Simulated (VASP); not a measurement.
Crystal: Ba2BiSb2.

```
Ba Sb Bi
1.0
    -2.40130    3.84390    4.95000
     2.40130   -3.84390    4.95000
     2.40130    3.84390   -4.95000
Ba Sb Bi
2 2 1
Direct
  0.72021 0.22021 0.50000
  0.27979 0.77979 0.50000
  0.70160 0.50000 0.20160
  0.29840 0.50000 0.79840
  0.00000 0.00000 0.00000
```

```yaml
Program: VASP 6.6.1
Task: relaxation of cell and atoms
Functional: PBEsol
Potentials_or_basis: VASP PAW PBE potentials, release 64 (Ba_sv, Sb, Bi_d)
Cutoff: 600 eV
k_mesh: 6 × 6 × 6
Occupations: fermi-dirac, width 0.1 eV
Spin: no spin polarisation
```

At the start: pressure -0.8 GPa; volume 36.55 Å³/atom.

Question: How do energy, volume and symmetry change on relaxing?

Answer: Over 11 steps the energy falls by 5.6 meV/atom and the volume is 35.80 Å³/atom (-2.0 %); space group Immm (No. 71, to 0.1 Å) before and after.

The path:
```
step  energy change (eV)  largest force (eV/Å)  pressure (GPa)  volume (Å³)
   1              0.0000                0.0604           -0.77       182.76
   2             -0.0223                0.0589            0.20       178.15
   3             -0.0223                0.0588            0.26       177.86
   4             -0.0260                0.0459            0.06       178.76
   5             -0.0263                0.0409           -0.02       179.12
   6             -0.0268                0.0307           -0.02       179.09
   7             -0.0276                0.0345            0.00       179.00
   8             -0.0271                0.0485            0.02       178.80
   9             -0.0278                0.0377            0.01       178.94
  10             -0.0281                0.0161           -0.01       178.98
  11             -0.0281                0.0021           -0.01       179.02
```

Final structure:
```
Ba Sb Bi
1.0
    -2.39970    3.73487    4.99342
     2.39970   -3.73487    4.99342
     2.39970    3.73487   -4.99342
Ba Sb Bi
2 2 1
Cartesian
  0.0000 3.7349 2.1779
  2.3997 0.0000 2.8155
  0.0000 1.5286 4.9934
  2.3997 2.2063 0.0000
  0.0000 0.0000 0.0000
```

Caveat: the PAW data sets were made with another functional, which shifts forces and pressure a little.

Cost: the PBEsol cell relaxation behind this (5 atoms in its input) took 60 min on one MPI rank of Intel Xeon 8259CL. Command: `mpirun -np 1 vasp_std > vasp.out`. The host was shared, so the time is rough.
